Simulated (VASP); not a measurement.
Here is a VASP 6.6.1 calculation.

Contents of INCAR:

```
SYSTEM = Mg
PREC = Accurate ; ENCUT = 600
EDIFF = 1E-6 ; ISMEAR = -1
SIGMA = 0.1 ; LREAL = .FALSE.
LASPH = .TRUE. ; NELM = 120
ALGO = Normal ; ISIF = 2
LWAVE = .FALSE. ; LCHARG = .TRUE.
GGA = PS ; LELF = .TRUE.
LVHAR = .TRUE. ; NBANDS = 9
GGA_COMPAT = .FALSE.
```

The input KPOINTS:

```
regular mesh
0
G
  15 15 8
  0 0 0
```

File POSCAR:

```
Mg
1.0
    2.4368754663      0.0000000000      0.0000000000
   -1.2184377331      2.1103960597      0.0000000000
    0.0000000000      0.0000000000      3.9402895836
Mg
2
Direct
    0.3333333333      0.6666666667      0.2500000000
    0.6666666667      0.3333333333      0.7500000000
```

Potentials or basis: VASP PAW PBE potentials, release 64 (Mg).

The run is started by

```bash
$ cat potpaw_PBE.64/Mg/POTCAR > POTCAR
$ mpirun -np 1 vasp_std > vasp.out
```

(1) Predict the band gap on the k mesh.

(2) Predict the pressure.

## Answers

(1) zero (bands 2 and 3 overlap by 2.43 eV).

(2) 142.5 GPa.

Caveat: the cell stands under pressure; the PAW data sets were made with another functional, which shifts forces and pressure a little.

Run time: the PBEsol single point behind this (2 atoms in its input) took 24 s of wall time on one MPI rank of Intel Xeon (Emerald Rapids). The host was shared with other jobs.
